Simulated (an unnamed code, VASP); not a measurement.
## One calculation of Al2O3, two programs

INCAR

```
SYSTEM = Al2O3
PREC     = Accurate       ! precision mode
ENCUT    = 600            ! plane-wave cutoff, eV
EDIFF    = 1E-6           ! SCF threshold, eV
ISMEAR   = 0              ! smearing method
SIGMA    = 0.05           ! smearing width, eV
LREAL    = .FALSE.        ! projectors in reciprocal space
LASPH    = .TRUE.         ! aspherical terms in the spheres
NELM     = 120            ! most SCF steps
ALGO     = Normal         ! electronic algorithm
ISIF     = 2              ! what is computed and relaxed
LWAVE    = .FALSE.        ! write WAVECAR
LCHARG   = .FALSE.        ! write CHGCAR
GGA      = PE             ! functional
NBANDS   = 35             ! bands
GGA_COMPAT= .FALSE.
```

Contents of KPOINTS:

```
regular mesh
0
G
  6 6 6
  0 0 0
```

File POSCAR:

```
Al2O3
1.0
    2.4040892946      1.3880016014      4.3737619151
   -2.4040892946      1.3880016014      4.3737619151
    0.0000000000     -2.7760032028      4.3737619151
Al O
4 6
Direct
    0.8436178736      0.8450799446      0.8519143586
    0.6548932082      0.6564041683      0.6480904467
    0.1563821264      0.1549200554      0.1480856414
    0.3451067918      0.3435958317      0.3519095533
    0.0583232424      0.4418131671      0.7499498237
    0.7655469667      0.0371218220      0.4206121437
    0.4628099739      0.7345032097      0.0793196509
    0.9416767576      0.5581868329      0.2500501763
    0.2344530333      0.9628781780      0.5793878563
    0.5371900261      0.2654967903      0.9206803491
```

Input for the unnamed code:

```yaml
crystal:
  lattice:
    - [2.4040892946, 1.3880016014, 4.3737619151]
    - [-2.4040892946, 1.3880016014, 4.3737619151]
    - [0.0, -2.7760032028, 4.3737619151]
  atoms:
    - { symbol: Al, position: [0.8436178736, 0.8450799446, 0.8519143586] }
    - { symbol: Al, position: [0.6548932082, 0.6564041683, 0.6480904467] }
    - { symbol: Al, position: [0.1563821264, 0.1549200554, 0.1480856414] }
    - { symbol: Al, position: [0.3451067918, 0.3435958317, 0.3519095533] }
    - { symbol: O, position: [0.0583232424, 0.4418131671, 0.7499498237] }
    - { symbol: O, position: [0.7655469667, 0.037121822, 0.4206121437] }
    - { symbol: O, position: [0.4628099739, 0.7345032097, 0.0793196509] }
    - { symbol: O, position: [0.9416767576, 0.5581868329, 0.2500501763] }
    - { symbol: O, position: [0.2344530333, 0.962878178, 0.5793878563] }
    - { symbol: O, position: [0.5371900261, 0.2654967903, 0.9206803491] }
basis:
  ecutwfc: 520.0
kpoints:
  mp_grid: { grid: [6, 6, 6] }
hamiltonian:
  xc: pbe
  pseudopotentials: { kind: paw, paw: { folder: soft_1 } }
scf:
  occupations: { method: gaussian, width: 0.05 }
output:
  forces: true
  stress: true
  eigenvalues: true
```

Change from the starting cell: mode 5 frozen in at +0.155 Å and mode 10 at -0.069 Å (largest displacements).

Alike in both runs: task single point; functional PBE; k mesh 6 × 6 × 6; occupations gaussian, width 0.05 eV; no spin polarisation.

```csv
,VASP,unnamed code
version,VASP 6.6.1,unnamed code
potentials or method,"VASP PAW PBE potentials, release 64 (Al, O)","scalar-relativistic, plane waves, PAW"
plane-wave cutoff (eV),600,520
valence electrons in the cell,48,48
```

```tsv
	VASP	unnamed code	unnamed code less VASP
gap on the k mesh at the Fermi level (eV)	5.72	5.73	+0.007
least direct gap on the mesh (eV)	5.72	5.73	+0.007
pressure (GPa)	0.9	1.3	+0.36
traceless stress, the component that is largest in VASP (GPa)	-4.40	-4.40	0.000
rms of the force components (eV/Å)	0.738	0.732	-0.0066
```

Atom by atom the forces differ by 0.007 eV/Å (rms over components).

How long it took:

- unnamed code: 15 s of wall time on 4 threads of an Arm Neoverse N1, started by `dft run input.yaml --threads 4 --pin off --max-ram 8192MiB --backend cpu --events-out ev --progress --plain --runs-dir out`.

Each time is that of a single run on a host shared with other jobs, which can slow it. A run may also have computed things that aren't shown. The unnamed code was a development build. These times show the scale of the cost.
